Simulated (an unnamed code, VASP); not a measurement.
# Zn: VASP beside the unnamed code

INCAR

```
  ALGO = Fast
  EDIFF = 1E-7
  ENCUT = 520
  GGA = PE
  ISIF = 2
  ISMEAR = 0
  LASPH = True
  LCHARG = True
  LELF = True
  LREAL = False
  LVHAR = True
  LWAVE = False
  NBANDS = 19
  NELM = 60
  PREC = Accurate
  SIGMA = 0.15
```

File KPOINTS:

```
k-points
0
Gamma
  24 24 10
```

POSCAR

```
Zn
1.0
    2.6647980532      0.0000000000      0.0000000000
   -1.3323990266      2.3077828100      0.0000000000
    0.0000000000      0.0000000000      4.7982990000
Zn
2
Direct
    0.3333333333      0.6666666667      0.2500000000
    0.6666666667      0.3333333333      0.7500000000
```

Input for the unnamed code:

```yaml
crystal:
  lattice:
    - [2.6647980532, 0.0, 0.0]
    - [-1.3323990266, 2.30778281, 0.0]
    - [0.0, 0.0, 4.798299]
  atoms:
    - { symbol: Zn, position: [0.3333333333, 0.6666666667, 0.25] }
    - { symbol: Zn, position: [0.6666666667, 0.3333333333, 0.75] }
basis:
  ecutwfc: 420
kpoints:
  mp_grid: { grid: [24, 24, 10] }
hamiltonian:
  xc: pbe
scf:
  occupations: { method: gaussian, width: 0.15 }
output:
  forces: true
  stress: true
  eigenvalues: true
```

Change from the starting cell: strain +0.000 along x and y, -0.030 along z, atoms carried along.

Alike in both runs: task single point; functional PBE; k mesh 24 × 24 × 10; occupations gaussian, width 0.15 eV; no spin polarisation.

|  | VASP | unnamed code |
| --- | --- | --- |
| version | VASP 6.6.1 | unnamed code |
| potentials or method | VASP PAW PBE potentials, release 64 (Zn) | scalar-relativistic, plane waves, PAW |
| plane-wave cutoff (eV) | 520 | 420 |
| valence electrons in the cell | 24 | 24 |

```tsv
	VASP	unnamed code	unnamed code less VASP
gap on the k mesh at the Fermi level (eV)	none	none	-
pressure (GPa)	1.9	1.5	-0.44
traceless stress, the component that is largest in VASP (GPa)	0.67	0.79	+0.121
```

A gap of «none» marks a metal or a gap that the smearing closes. With one functional, cell and mesh, what is left measures potentials, basis and numerics.

Run times:

|  | VASP | unnamed code |
| --- | --- | --- |
| wall time | not given | 8.4 s |
| run on | 1 core | 1 thread |
| processor | Intel Xeon Platinum 8375C (Ice Lake) | Arm Neoverse V1 |
| launch command | `mpirun -np 1 vasp_std > vasp.out` | `dft run input.yaml --threads 1 --pin off --max-ram 2560MiB --backend cpu --events-out ev --progress --plain --runs-dir out` |

Each run was timed once on a host shared with other jobs, which can slow it. A time includes anything else that the run computed. The unnamed code was a development build. These times show the scale of the cost.
